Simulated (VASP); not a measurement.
# In in VASP: single point with PBE

Aim: the single point of In with PBE.

Everything below comes from runs of VASP 6.6.1. Logs are shortened: lines on timing, memory, paths and dates and some standing lists are left out, and cuts for length are marked.

### 1 The cell of the first run

The cell holds a slab with vacuum, 7 atoms: a = 3.339 Å, b = 3.339 Å, c = 31.415 Å, α = 90.00°, β = 90.00°, γ = 120.00°.

### 2 Single point, PBE

Contents of INCAR:

```
SYSTEM = In
  ALGO = Fast
  DIPOL = 0.5 0.5 0.500
  EDIFF = 1E-6
  ENCUT = 520
  GGA = PE
  IDIPOL = 3
  ISIF = 2
  ISMEAR = -1
  LASPH = .TRUE.
  LCHARG = .FALSE.
  LDIPOL = .TRUE.
  LREAL = .FALSE.
  LWAVE = .FALSE.
  NBANDS = 54
  NELM = 60
  PREC = Accurate
  SIGMA = 0.05
```

Contents of KPOINTS:

```
k-points
0
G
  9 9 1
  0 0 0
```

Contents of POSCAR:

```
In
1.0
    3.3392736332      0.0000000000      0.0000000000
   -1.6696368166      2.8918957965      0.0000000000
    0.0000000000      0.0000000000     31.4149265000
In
7
Direct
    0.6666666667      0.3333333333      0.2387400142
    0.0000000000      0.0000000000      0.3254591426
    0.6666666667      0.3333333333      0.4127295713
    0.3333333333      0.6666666667      0.5000000000
    0.6666666667      0.3333333333      0.5867191283
    0.3333333333      0.6666666667      0.6739895570
    0.0000000000      0.0000000000      0.7612599858
```

Potentials or basis: VASP PAW PBE potentials, release 64 (In_d).

On the command line:

```sh
cat potpaw_PBE.64/In_d/POTCAR > POTCAR
mpirun -np 1 vasp_std > vasp.out
```

OUTCAR:

```text
SYSTEM = In
   EDIFF = 1E-6
   ENCUT = 520
   GGA = PE
   ISIF = 2
   ISMEAR = -1
   LASPH = .TRUE.
   LREAL = .FALSE.
   NELM = 60
   PREC = Accurate

 ion  position               nearest neighbor table
   1  0.667  0.333  0.239-   2 3.34   2 3.34   2 3.34
   2  0.000  0.000  0.325-   1 3.34   1 3.34   1 3.34   3 3.35   3 3.35   3 3.35
   3  0.667  0.333  0.413-   4 3.35   2 3.35   4 3.35   2 3.35   2 3.35   4 3.35
   4  0.333  0.667  0.500-   5 3.34   5 3.34   5 3.34   3 3.35   3 3.35   3 3.35
   5  0.667  0.333  0.587-   4 3.34   4 3.34   4 3.34   6 3.35   6 3.35   6 3.35
   6  0.333  0.667  0.674-   5 3.35   5 3.35   5 3.35   7 3.35   7 3.35   7 3.35
   7  0.000  0.000  0.761-   6 3.35   6 3.35   6 3.35

  LATTYP: Found a hexagonal cell.
 ALAT       =     3.3392736332
 C/A-ratio  =     9.4077125599

  Lattice vectors:

 A1 = (   3.3392736332,   0.0000000000,   0.0000000000)
 A2 = (  -1.6696368166,   2.8918957965,   0.0000000000)
 A3 = (   0.0000000000,   0.0000000000,  31.4149265000)

Analysis of symmetry for initial positions (statically):
=====================================================================
 Subroutine PRICEL returns:
 Original cell was already a primitive cell.

 Routine SETGRP: Setting up the symmetry group for a
 hexagonal supercell.

 Subroutine GETGRP returns: Found  6 space group operations
 (whereof  6 operations were pure point group operations)
 out of a pool of 24 trial point group operations.

The static configuration has the point symmetry C_3v.

Analysis of symmetry for dynamics (positions and initial velocities):
=====================================================================
 Subroutine PRICEL returns:
 Original cell was already a primitive cell.

 Routine SETGRP: Setting up the symmetry group for a
 hexagonal supercell.

 Subroutine GETGRP returns: Found  6 space group operations
 (whereof  6 operations were pure point group operations)
 out of a pool of 24 trial point group operations.

The dynamic configuration has the point symmetry C_3v.

 Subroutine INISYM returns: Found  6 space group operations
 (whereof  6 operations are pure point group operations),
 and found     1 'primitive' translations

----------------------------------------------------------------------------------------

                                     Primitive cell

  volume of cell :     303.3686

  direct lattice vectors                    reciprocal lattice vectors
     3.339273633  0.000000000  0.000000000     0.299466324  0.172896963  0.000000000
    -1.669636817  2.891895797  0.000000000     0.000000000  0.345793926  0.000000000
     0.000000000  0.000000000 31.414926500     0.000000000  0.000000000  0.031832002

  length of vectors
     3.339273633  3.339273633 31.414926500     0.345793926  0.345793926  0.031832002

  position of ions in fractional coordinates (direct lattice)
     0.666666667  0.333333333  0.238740014
     0.000000000  0.000000000  0.325459143
     0.666666667  0.333333333  0.412729571
     0.333333333  0.666666667  0.500000000
     0.666666667  0.333333333  0.586719128
     0.333333333  0.666666667  0.673989557
     0.000000000  0.000000000  0.761259986

  ion indices of the primitive-cell ions
   primitive index   ion index
                 1           1
                 2           2
                 3           3
                 4           4
                 5           5
                 6           6
                 7           7

----------------------------------------------------------------------------------------

 KPOINTS: k-points

Automatic generation of k-mesh.
 Grid dimensions read from file:
 generate k-points for:    9    9    1

 Generating k-lattice:

  Cartesian coordinates                     Fractional coordinates (reciprocal lattice)
     0.033274036  0.019210774  0.000000000     0.111111111 -0.000000000  0.000000000
     0.000000000  0.038421547  0.000000000     0.000000000  0.111111111  0.000000000
     0.000000000  0.000000000  0.031832002     0.000000000  0.000000000  1.000000000

  Length of vectors
     0.038421547  0.038421547  0.031832002

  Shift w.r.t. Gamma in fractional coordinates (k-lattice)
     0.000000000  0.000000000  0.000000000

 Subroutine IBZKPT returns following result:
 ===========================================

 Found     12 irreducible k-points:

 Following reciprocal coordinates:
            Coordinates               Weight
  0.000000  0.000000  0.000000      1.000000
  0.111111  0.000000  0.000000      6.000000
  0.222222 -0.000000  0.000000      6.000000
  0.333333  0.000000  0.000000      6.000000
  0.444444 -0.000000  0.000000      6.000000
  0.111111  0.111111  0.000000      6.000000
  0.222222  0.111111  0.000000     12.000000
  0.333333  0.111111  0.000000     12.000000
  0.444444  0.111111  0.000000      6.000000
  0.222222  0.222222  0.000000      6.000000
  0.333333  0.222222  0.000000     12.000000
  0.333333  0.333333  0.000000      2.000000
   k-points           NKPTS =     12   k-points in BZ     NKDIM =     12   number of bands    NBANDS=     54
   number of dos      NEDOS =    301   number of ions     NIONS =      7
   total plane-waves  NPLWV = 188160
   dimension x,y,z NGX =    28 NGY =   28 NGZ =  240
   dimension x,y,z NGXF=    56 NGYF=   56 NGZF=  480
   ions per type =               7
   NGX,Y,Z   is equivalent  to a cutoff of  13.94, 13.94, 12.70 a.u.
   NGXF,Y,Z  is equivalent  to a cutoff of  27.88, 27.88, 25.40 a.u.
 SYSTEM =  In
   PREC   = accura    normal or accurate (medium, high low for compatibility)
   ISTART =      0    job   : 0-new  1-cont  2-samecut
   ICHARG =      2    charge: 1-file 2-atom 10-const
   ISPIN  =      1    spin polarized calculation?
   LNONCOLLINEAR =      F non collinear calculations
   LSORBIT =      F    spin-orbit coupling
   LASPH  =      T    aspherical Exc in radial PAW
   ENCUT  =  520.0 eV  38.22 Ry    6.18 a.u.   6.21  6.21 58.41*2*pi/ulx,y,z
   NELM   =     60;   NELMIN=  2; NELMDL= -5     # of ELM steps
   EDIFF  = 0.1E-05   stopping-criterion for ELM
   LREAL  =      F    real-space projection
   EDIFFG = 0.1E-04   stopping-criterion for IOM
   NSW    =      0    number of steps for IOM
   IBRION =     -1    ionic relax: 0-MD 1-quasi-New 2-CG
   NFREE  =      0    steps in history (QN), initial steepest desc. (CG)
   ISIF   =      2    stress and relaxation
   ISYM   =      2    0-nonsym 1-usesym 2-fastsym
   POTIM  = 0.5000    time-step for ionic-motion
   TEBEG  =    0.0;   TEEND  =   0.0 temperature during run
   PSTRESS=    0.0 pullay stress
   NELECT =      91.0000    total number of electrons
   NUPDOWN=      -1.0000    fix difference up-down
   EMIN   =  10.00;   EMAX   =-10.00  energy-range for DOS
   EFERMI =   0.00;   METHOD = LEGACY
   ISMEAR =    -1;   SIGMA  =   0.05  broadening in eV -4-tet -1-fermi 0-gaus
   EFERMI_NEDOS =   21; number of points for ismear=-14 and -15
   IALGO  =     68    algorithm
   IMIX   =      4    mixing-type and parameters
     AMIX     =   0.40;   BMIX     =  1.00
     AMIX_MAG =   1.60;   BMIX_MAG =  1.00
  volume/ion in A,a.u.               =      43.34       292.46
  Fermi-wavevector in a.u.,A,eV,Ry     =   1.095885  2.070923 16.340112  1.200964
  Thomas-Fermi vector in A             =   2.232217
   LORBIT       =      0    0 simple, 1 ext, 2 COOP (PROOUT), +10 PAW based schemes
   GGA     = PE    functional components
   LHFCALC =     F    Hartree Fock is set to
   AEXX    =    0.0000 exact exchange contribution
   IVDW    =     0    specifies the selected vdW correction
   LEPSILON=     F    determine dielectric tensor
   LRPA    =     F    only Hartree local field effects (RPA)
 non-spin polarized calculation
 RMM-DIIS sequential band-by-band and
  energy-cutoff  :      520.00
  volume of cell :      303.37
 maximum number of plane-waves:      8229
 NGX is ok and might be reduce to    28

 dipolmoment           0.000000      0.000000      0.000023 electrons x Angstroem

 number of electron      91.0000004 magnetization

 dipolmoment           0.000000      0.000000     -0.000354 electrons x Angstroem

 Free energy of the ion-electron system (eV)
  ---------------------------------------------------
  ext. energy  EPLUGINS =         0.00000000
  ---------------------------------------------------
  free energy    TOTEN  =       -17.45732280 eV

  energy without entropy =      -17.41412081  energy(sigma->0) =      -17.43572180

 E-fermi :   3.1063     XC(G=0):  -6.7131

 val. band max:        3.0334844478   @ k =   0.4444  -0.0000   0.0000
 cond. band min:       3.1277493453   @ k =   0.3333   0.2222   0.0000
 fundamental gap:      0.0942648975
 Fermi energy:         3.1062998982

 k-point     1 :       0.0000    0.0000    0.0000
  band No.  band energies     occupation
      1     -11.6243      2.00000
      2     -11.6206      2.00000
      3     -11.5946      2.00000
      4     -11.5862      2.00000
      5     -11.5807      2.00000
      6     -11.5659      2.00000
[... 46 lines left out ...]
     53      11.5066      0.00000
     54      11.5228      0.00000

 k-point     2 :       0.1111    0.0000    0.0000
  band No.  band energies     occupation
      1     -11.6169      2.00000
      2     -11.6095      2.00000
      3     -11.5866      2.00000
      4     -11.5796      2.00000
      5     -11.5758      2.00000
      6     -11.5615      2.00000
[... 46 lines left out ...]
     53       9.7309      0.00000
     54       9.8092      0.00000
[... 511 lines left out ...]
     53       4.7196      0.00000
     54       5.1609      0.00000

 k-point    12 :       0.3333    0.3333    0.0000
  band No.  band energies     occupation
      1     -11.6279      2.00000
      2     -11.6264      2.00000
      3     -11.6096      2.00000
      4     -11.5873      2.00000
      5     -11.5769      2.00000
      6     -11.5736      2.00000
[... 46 lines left out ...]
     53       3.8795      0.00000
     54       4.5390      0.00000

------------------------ aborting loop because EDIFF is reached ----------------------------------------

 vacuum level on the upper side and lower side of the slab       (xc-potential included)        -0.206        -0.204

  FORCE on cell =-STRESS in cart. coord.  units (eV):
  Direction    XX          YY          ZZ          XY          YZ          ZX
  --------------------------------------------------------------------------------------
  -------------------------------------------------------------------------------------
  Total        1.1827203      1.1827203      1.2412201     -0.0000000     -0.0000000      0.0000000
  in kB        6.2462870      6.2462870      6.5552416     -0.0000000     -0.0000000      0.0000000
  external PRESSURE =       6.3492719 kB  Pullay stress =       0.0000000 kB

 VOLUME and BASIS-vectors are now :
 -----------------------------------------------------------------------------
  energy-cutoff  :      520.00
  volume of cell :      303.37
      direct lattice vectors                 reciprocal lattice vectors
     3.339273633  0.000000000  0.000000000     0.299466324  0.172896963  0.000000000
    -1.669636817  2.891895797  0.000000000     0.000000000  0.345793926  0.000000000
     0.000000000  0.000000000 31.414926500     0.000000000  0.000000000  0.031832002

 POSITION                                       TOTAL-FORCE (eV/Angst)
 -----------------------------------------------------------------------------------
      1.66964      0.96397      7.50000         0.000000     -0.000000     -0.103620
      0.00000      0.00000     10.22428        -0.000000     -0.000000      0.091767
      1.66964      0.96397     12.96587         0.000000      0.000000     -0.092239
     -0.00000      1.92793     15.70746        -0.000000      0.000000     -0.006949
      1.66964      0.96397     18.43174         0.000000     -0.000000      0.058878
     -0.00000      1.92793     21.17333         0.000000     -0.000000     -0.046911
      0.00000      0.00000     23.91493         0.000000     -0.000000      0.099073
 -----------------------------------------------------------------------------------
    total drift:                                0.000000      0.000000      0.000683

  FREE ENERGIE OF THE ION-ELECTRON SYSTEM (eV)
  ---------------------------------------------------
  free  energy   TOTEN  =       -17.4573227952 eV

  energy  without entropy=      -17.4141208111  energy(sigma->0) =      -17.43572180

 vacuum level on the upper side and lower side of the slab         6.611         6.614
```

It took 6.1 min on 1 thread of Oxide Virtual Turin-like, shared host; peak memory 0.47 GiB.

What came out:

| Quantity | Value |
| --- | --- |
| Free energy | -17.4573 eV |
| Largest force | 0.104 eV/Å |
| Band gap on the k mesh | zero (an odd number of electrons rules out a gap without spin polarisation) |

Forces in eV/Å, atoms in the order of the input:
```
In   0.000  0.000 -0.104
In   0.000  0.000  0.092
In   0.000  0.000 -0.092
In   0.000  0.000 -0.007
In   0.000  0.000  0.059
In   0.000  0.000 -0.047
In   0.000  0.000  0.099
```

Caveat: spin-orbit coupling is left out, which moves the levels of the heavy elements.

The gap in the log of VASP goes by the Fermi energy; the results here count the filled bands.